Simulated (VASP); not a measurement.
Set up this calculation in VASP 6.6.1, as the native input.

- Task: relaxation of cell and atoms
- Functional: LDA
- Potentials or basis: VASP PAW LDA potentials, release 64 (B, N)
- Cutoff: 600 eV
- k mesh: 8 × 8 × 5
- Occupations: gaussian, width 0.01 eV
- Spin: no spin polarisation
- Dipole correction: no
- Further INCAR settings: ALGO = Normal; EDIFF = 1e-07; IBRION = 2; EDIFFG = -0.002; NSW = 80; ISIF = 3

The structure of BN lies in POSCAR:

```
BN
1.0
    2.5360000000      0.0000000000      0.0000000000
   -1.2680000000      2.1962404240      0.0000000000
    0.0000000000      0.0000000000      4.1990000000
B N
2 2
Direct
    0.6666666667      0.3333333333      0.0000000000
    0.3333333333      0.6666666667      0.5000000000
    0.6666666667      0.3333333333      0.3750000000
    0.3333333333      0.6666666667      0.8750000000
```

These files were run (other wordings do the same):

INCAR

```
PREC     = Accurate       # precision mode
ENCUT    = 600            # plane-wave cutoff, eV
EDIFF    = 1E-7           # SCF threshold, eV
ISMEAR   = 0              # smearing method
SIGMA    = 0.01           # smearing width, eV
LREAL    = F              # projectors in reciprocal space
LASPH    = T              # aspherical terms in the spheres
NELM     = 120            # most SCF steps
ALGO     = Normal         # electronic algorithm
ISIF     = 3              # what is computed and relaxed
LWAVE    = F              # write WAVECAR
LCHARG   = F              # write CHGCAR
IBRION   = 2              # ionic algorithm
NSW      = 80             # ionic steps
EDIFFG   = -0.002         # ionic threshold
GGA_COMPAT= F            
NELMIN   = 4
```

KPOINTS

```
Automatic mesh
0
Gamma
  8 8 5
```

Potentials or basis: VASP PAW LDA potentials, release 64 (B, N).

Command:

```sh
$ cat potpaw_LDA.64/B/POTCAR potpaw_LDA.64/N/POTCAR > POTCAR
$ mpirun -np 1 vasp_std > vasp.out
```

It gave:

- Relaxed volume: 5.76 Å³/atom
- Relaxed cell: a = 2.525 Å, b = 2.525 Å, c = 4.177 Å, α = 90.00°, β = 90.00°, γ = 120.00°
- Space group after relaxing (to 0.1 Å): P6_3mc (No. 186)
- Energy gained by relaxing: 1.5 meV/atom
- Ionic steps: 6
- Pressure after relaxing: 0.0 GPa
- Band gap on the k mesh: 5.24 eV (least direct gap 8.27 eV)

Run time: 25 s on 1 thread of Intel Xeon 8481C (shared host), peak memory 0.13 GiB.
